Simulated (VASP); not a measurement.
# HoAuCl4 (P6/mmm) in VASP: relaxation of cell and atoms with PBE

Aim: the relaxation of cell and atoms of HoAuCl4 with PBE.

All numbers are computed with VASP 6.6.1; they aren't measurements. Logs are shortened: lines on timing, memory, paths and dates and some standing lists are left out, and cuts for length are marked.

## 1. The cell of the first run

It takes space group P6/mmm (No. 191, hexagonal). The conventional cell has a = 4.846 Å, b = 4.846 Å, c = 6.484 Å, α = 90.00°, β = 90.00°, γ = 120.00°. Within 4.2 Å of Ho (site symmetry 6/mmm) lie 12 Cl at 3.18 Å and 2 Au at 3.24 Å. Au (site symmetry 6/mmm) has 2 Ho at 3.24 Å and 12 Cl at 3.29 Å within 4.3 Å. Cl (site symmetry 3m) has 5 Cl at 2.80 to 3.46 Å and 3 Ho at 3.18 Å and 3 Au at 3.29 Å within 3.7 Å.

The cell was built from a structure type or drawn by symmetry, and may not be a known phase.

## 2. Relaxation of cell and atoms, PBE

Input file INCAR:

```
SYSTEM = HoAuCl4
PREC = Accurate
ENCUT = 500
EDIFF = 1E-7
ISMEAR = 0
SIGMA = 0.1
LREAL = .FALSE.
LASPH = .TRUE.
NELM = 200
ALGO = Normal
ISIF = 3
LWAVE = .FALSE.
LCHARG = .FALSE.
GGA = PE
IBRION = 2
NSW = 100
EDIFFG = -0.01
GGA_COMPAT = .FALSE.
NELMIN = 4
LMAXMIX = 6
```

Input file KPOINTS:

```
regular mesh
0
G
  12 12 6
  0 0 0
```

Input file POSCAR:

```
HoAuCl4
1.0
    4.8461638107      0.0000000000      0.0000000000
   -2.4230819054      4.1969009710      0.0000000000
    0.0000000000      0.0000000000      6.4844853569
Ho Au Cl
1 1 4
Direct
    0.0000000000      0.0000000000      0.5000000000
    0.0000000000      0.0000000000      0.0000000000
    0.3333333333      0.6666666667      0.7330218201
    0.3333333333      0.6666666667      0.2669781799
    0.6666666667      0.3333333333      0.2669781799
    0.6666666667      0.3333333333      0.7330218201
```

Potentials or basis: VASP PAW PBE potentials, release 64 (Ho_3, Au, Cl), 4f in core.

The run is started by

```console
> cat potpaw_PBE.64/Ho_3/POTCAR potpaw_PBE.64/Au/POTCAR potpaw_PBE.64/Cl/POTCAR > POTCAR
> mpirun -np 1 vasp_std > vasp.out
```

OUTCAR:

```text
SYSTEM = HoAuCl4
   PREC = Accurate
   ENCUT = 500
   EDIFF = 1E-7
   ISMEAR = 0
   LREAL = .FALSE.
   LASPH = .TRUE.
   NELM = 200
   ISIF = 3
   GGA = PE
   IBRION = 2
   NSW = 100
   EDIFFG = -0.01
   NELMIN = 4

 ion  position               nearest neighbor table
   1  0.000  0.000  0.500-   3 3.18   4 3.18   5 3.18   6 3.18   5 3.18   6 3.18   3 3.18   4 3.18
                             5 3.18   6 3.18   3 3.18   4 3.18   2 3.24   2 3.24
   2  0.000  0.000  0.000-   1 3.24   1 3.24
   3  0.333  0.667  0.733-   1 3.18   1 3.18   1 3.18
   4  0.333  0.667  0.267-   1 3.18   1 3.18   1 3.18
   5  0.667  0.333  0.267-   1 3.18   1 3.18   1 3.18
   6  0.667  0.333  0.733-   1 3.18   1 3.18   1 3.18

  LATTYP: Found a hexagonal cell.
 ALAT       =     4.8461638107
 C/A-ratio  =     1.3380656557

  Lattice vectors:

 A1 = (   4.8461638107,   0.0000000000,   0.0000000000)
 A2 = (  -2.4230819054,   4.1969009710,   0.0000000000)
 A3 = (   0.0000000000,   0.0000000000,   6.4844853569)

Analysis of symmetry for initial positions (statically):
=====================================================================
 Subroutine PRICEL returns:
 Original cell was already a primitive cell.

 Routine SETGRP: Setting up the symmetry group for a
 hexagonal supercell.

 Subroutine GETGRP returns: Found 24 space group operations
 (whereof 24 operations were pure point group operations)
 out of a pool of 24 trial point group operations.

The static configuration has the point symmetry D_6h.

Analysis of symmetry for dynamics (positions and initial velocities):
=====================================================================
 Subroutine PRICEL returns:
 Original cell was already a primitive cell.

 Routine SETGRP: Setting up the symmetry group for a
 hexagonal supercell.

 Subroutine GETGRP returns: Found 24 space group operations
 (whereof 24 operations were pure point group operations)
 out of a pool of 24 trial point group operations.

The dynamic configuration has the point symmetry D_6h.

 Subroutine INISYM returns: Found 24 space group operations
 (whereof 24 operations are pure point group operations),
 and found     1 'primitive' translations

----------------------------------------------------------------------------------------

                                     Primitive cell

  volume of cell :     131.8871

  direct lattice vectors                    reciprocal lattice vectors
     4.846163811  0.000000000  0.000000000     0.206348782  0.119135525  0.000000000
    -2.423081905  4.196900971  0.000000000     0.000000000  0.238271050  0.000000000
     0.000000000  0.000000000  6.484485357     0.000000000  0.000000000  0.154214243

  length of vectors
     4.846163811  4.846163811  6.484485357     0.238271050  0.238271050  0.154214243

  position of ions in fractional coordinates (direct lattice)
     0.000000000  0.000000000  0.500000000
     0.000000000  0.000000000  0.000000000
     0.333333333  0.666666667  0.733021820
     0.333333333  0.666666667  0.266978180
     0.666666667  0.333333333  0.266978180
     0.666666667  0.333333333  0.733021820

  ion indices of the primitive-cell ions
   primitive index   ion index
                 1           1
                 2           2
                 3           3
                 4           4
                 5           5
                 6           6

----------------------------------------------------------------------------------------

 KPOINTS: regular mesh

Automatic generation of k-mesh.
 Grid dimensions read from file:
 generate k-points for:   12   12    6

 Generating k-lattice:

  Cartesian coordinates                     Fractional coordinates (reciprocal lattice)
     0.017195732  0.009927960  0.000000000     0.083333333  0.000000000  0.000000000
     0.000000000  0.019855921  0.000000000     0.000000000  0.083333333  0.000000000
     0.000000000  0.000000000  0.025702374     0.000000000  0.000000000  0.166666667

  Length of vectors
     0.019855921  0.019855921  0.025702374

  Shift w.r.t. Gamma in fractional coordinates (k-lattice)
     0.000000000  0.000000000  0.000000000

 Subroutine IBZKPT returns following result:
 ===========================================

 Found     76 irreducible k-points:

 Following reciprocal coordinates:
            Coordinates               Weight
  0.000000  0.000000  0.000000      1.000000
  0.083333  0.000000  0.000000      6.000000
  0.166667  0.000000  0.000000      6.000000
  0.250000  0.000000  0.000000      6.000000
  0.333333  0.000000  0.000000      6.000000
  0.416667  0.000000  0.000000      6.000000
[... 16 lines left out ...]
  0.250000  0.000000  0.166667     12.000000
  0.333333  0.000000  0.166667     12.000000
 [... further k-points ...]
   k-points           NKPTS =     76   k-points in BZ     NKDIM =     76   number of bands    NBANDS=     28
   number of dos      NEDOS =    301   number of ions     NIONS =      6
   total plane-waves  NPLWV =  62208
   dimension x,y,z NGX =    36 NGY =   36 NGZ =   48
   dimension x,y,z NGXF=    72 NGYF=   72 NGZF=   96
   ions per type =               1   1   4
   NGX,Y,Z   is equivalent  to a cutoff of  12.35, 12.35, 12.31 a.u.
   NGXF,Y,Z  is equivalent  to a cutoff of  24.70, 24.70, 24.61 a.u.
 SYSTEM =  HoAuCl4
   PREC   = accura    normal or accurate (medium, high low for compatibility)
   ISTART =      0    job   : 0-new  1-cont  2-samecut
   ICHARG =      2    charge: 1-file 2-atom 10-const
   ISPIN  =      1    spin polarized calculation?
   LNONCOLLINEAR =      F non collinear calculations
   LSORBIT =      F    spin-orbit coupling
   LASPH  =      T    aspherical Exc in radial PAW
   ENCUT  =  500.0 eV  36.75 Ry    6.06 a.u.   8.84  8.84 11.82*2*pi/ulx,y,z
   NELM   =    200;   NELMIN=  4; NELMDL= -5     # of ELM steps
   EDIFF  = 0.1E-06   stopping-criterion for ELM
   LREAL  =      F    real-space projection
   EDIFFG = -.1E-01   stopping-criterion for IOM
   NSW    =    100    number of steps for IOM
   IBRION =      2    ionic relax: 0-MD 1-quasi-New 2-CG
   NFREE  =      1    steps in history (QN), initial steepest desc. (CG)
   ISIF   =      3    stress and relaxation
   ISYM   =      2    0-nonsym 1-usesym 2-fastsym
   POTIM  = 0.5000    time-step for ionic-motion
   TEBEG  =    0.0;   TEEND  =   0.0 temperature during run
   PSTRESS=    0.0 pullay stress
   NELECT =      48.0000    total number of electrons
   NUPDOWN=      -1.0000    fix difference up-down
   EMIN   =  10.00;   EMAX   =-10.00  energy-range for DOS
   EFERMI =   0.00;   METHOD = LEGACY
   ISMEAR =     0;   SIGMA  =   0.10  broadening in eV -4-tet -1-fermi 0-gaus
   EFERMI_NEDOS =   21; number of points for ismear=-14 and -15
   IALGO  =     38    algorithm
   IMIX   =      4    mixing-type and parameters
     AMIX     =   0.40;   BMIX     =  1.00
     AMIX_MAG =   1.60;   BMIX_MAG =  1.00
  volume/ion in A,a.u.               =      21.98       148.34
  Fermi-wavevector in a.u.,A,eV,Ry     =   1.168838  2.208784 18.588051  1.366183
  Thomas-Fermi vector in A             =   2.305320
   LORBIT       =      0    0 simple, 1 ext, 2 COOP (PROOUT), +10 PAW based schemes
   GGA     = PE    functional components
   LHFCALC =     F    Hartree Fock is set to
   AEXX    =    0.0000 exact exchange contribution
   IVDW    =     0    specifies the selected vdW correction
   LEPSILON=     F    determine dielectric tensor
   LRPA    =     F    only Hartree local field effects (RPA)
 conjugate gradient relaxation of ions
 non-spin polarized calculation
 Gauss-broadening in eV      SIGMA  =   0.10
  energy-cutoff  :      500.00
  volume of cell :      131.89
 maximum number of plane-waves:      3376
 NGX is ok and might be reduce to    36
   NGX = 17   NGY = 17   NGZ = 23

--------------------------------------- Ionic step        1  -------------------------------------------

 number of electron      47.9999992 magnetization

 Free energy of the ion-electron system (eV)
  ---------------------------------------------------
  ext. energy  EPLUGINS =         0.00000000
  ---------------------------------------------------
  free energy    TOTEN  =       -18.28147562 eV

  energy without entropy =      -18.26376194  energy(sigma->0) =      -18.27261878

------------------------ aborting loop because EDIFF is reached ----------------------------------------

  FORCE on cell =-STRESS in cart. coord.  units (eV):
  Direction    XX          YY          ZZ          XY          YZ          ZX
  --------------------------------------------------------------------------------------
  -------------------------------------------------------------------------------------
  Total       -0.3145164     -0.3145164      0.0120527      0.0000000      0.0000000      0.0000000
  in kB       -3.8207752     -3.8207752      0.1464168      0.0000000      0.0000000      0.0000000
  external PRESSURE =      -2.4983779 kB  Pullay stress =       0.0000000 kB
[... 185 lines left out ...]
  energy  without entropy=      -18.2647202255  energy(sigma->0) =      -18.27351816

--------------------------------------- Ionic step        6  -------------------------------------------

 number of electron      47.9999990 magnetization

 Free energy of the ion-electron system (eV)
  ---------------------------------------------------
  ext. energy  EPLUGINS =         0.00000000
  ---------------------------------------------------
  free energy    TOTEN  =       -18.28237290 eV

  energy without entropy =      -18.26475742  energy(sigma->0) =      -18.27356516

 E-fermi :   3.7082     XC(G=0):  -9.9877

 val. band max:        3.6921846095   @ k =   0.2500   0.2500   0.1667
 cond. band min:       3.7094831304   @ k =   0.2500   0.2500   0.0000
 fundamental gap:      0.0172985209
 Fermi energy:         3.7082153127

 k-point     1 :       0.0000    0.0000    0.0000
  band No.  band energies     occupation
      1     -21.4334      2.00000
      2     -21.3548      2.00000
      3     -21.3548      2.00000
      4     -12.0292      2.00000
      5     -11.3380      2.00000
      6      -9.8869      2.00000
[... 733 lines left out ...]
     27       7.2391      0.00000
     28       7.2933      0.00000

 [... further k-points ...]
[... 5 lines left out ...]
  --------------------------------------------------------------------------------------
  -------------------------------------------------------------------------------------
  Total       -0.0056804     -0.0056804      0.0122756      0.0000000     -0.0000000     -0.0000000
  in kB       -0.0692820     -0.0692820      0.1497229      0.0000000     -0.0000000     -0.0000000
  external PRESSURE =       0.0037196 kB  Pullay stress =       0.0000000 kB
[... 21 lines left out ...]
  FREE ENERGIE OF THE ION-ELECTRON SYSTEM (eV)
  ---------------------------------------------------
  free  energy   TOTEN  =       -18.2823729041 eV

  energy  without entropy=      -18.2647574243  energy(sigma->0) =      -18.27356516

 reached required accuracy - stopping structural energy minimisation
```

Run time: 5.5 min. Hardware: 1 thread of Intel Xeon 6975P-C (Granite Rapids), shared host; peak memory 0.42 GiB.

What came out:

```yaml
Free_energy: -18.2824 eV
Relaxed_volume: 21.89 Å³/atom
Relaxed_cell: a = 4.834 Å, b = 4.834 Å, c = 6.490 Å, α = 90.00°, β = 90.00°, γ = 120.00°
Space_group_after_relaxing_to_0.1_Å: P6/mmm (No. 191)
Energy_gained_by_relaxing: 0.1 meV/atom
Ionic_steps: 6
Pressure_after_relaxing: 0.0 GPa
Band_gap_on_the_k_mesh: zero (bands 24 and 25 overlap by 0.36 eV)
```

The path:
| step | energy change (eV) | largest force (eV/Å) | pressure (GPa) | volume (Å³) |
| --- | --- | --- | --- | --- |
| 1 | 0.0000 | 0.0137 | -0.25 | 131.89 |
| 2 | -0.0008 | 0.0139 | 0.02 | 131.23 |
| 3 | -0.0008 | 0.0137 | 0.02 | 131.25 |
| 4 | -0.0008 | 0.0137 | 0.01 | 131.26 |
| 5 | -0.0008 | 0.0107 | 0.01 | 131.29 |
| 6 | -0.0009 | 0.0005 | 0.00 | 131.36 |

Final structure:
```cif
data_structure
_symmetry_space_group_name_H-M 'P 1'
_symmetry_Int_Tables_number 1
_cell_length_a 4.8343
_cell_length_b 4.8343
_cell_length_c 6.4903
_cell_angle_alpha 90.000
_cell_angle_beta 90.000
_cell_angle_gamma 120.000
_cell_volume 131.36
loop_
_atom_site_label
_atom_site_type_symbol
_atom_site_fract_x
_atom_site_fract_y
_atom_site_fract_z
_atom_site_occupancy
Ho1 Ho 0.00000 0.00000 0.50000 1
Au1 Au 0.00000 0.00000 0.00000 1
Cl1 Cl 0.33333 0.66667 0.73252 1
Cl2 Cl 0.33333 0.66667 0.26748 1
Cl3 Cl 0.66667 0.33333 0.26748 1
Cl4 Cl 0.66667 0.33333 0.73252 1
```

Levels at points of the mesh, in eV from the Fermi level:
```csv
k point,band 22,band 23,band 24,band 25,band 26,band 27
"(0.00, 0.00, 0.00)",-0.89,-0.89,-0.47,-0.21,3.17,3.17
"(0.50, 0.00, 0.00)",-0.74,-0.72,-0.24,0.01,3.28,3.46
"(0.00, 0.00, 0.50)",-1.04,-0.87,-0.87,0.69,1.06,3.26
"(0.50, 0.00, 0.50)",-1.21,-0.93,-0.10,0.79,1.60,3.31
```

Caveat: spin-orbit coupling is left out, which moves the levels of the heavy elements; the 4f electrons are frozen in the core, so they carry no moment and show no levels; the run has no spin polarisation.
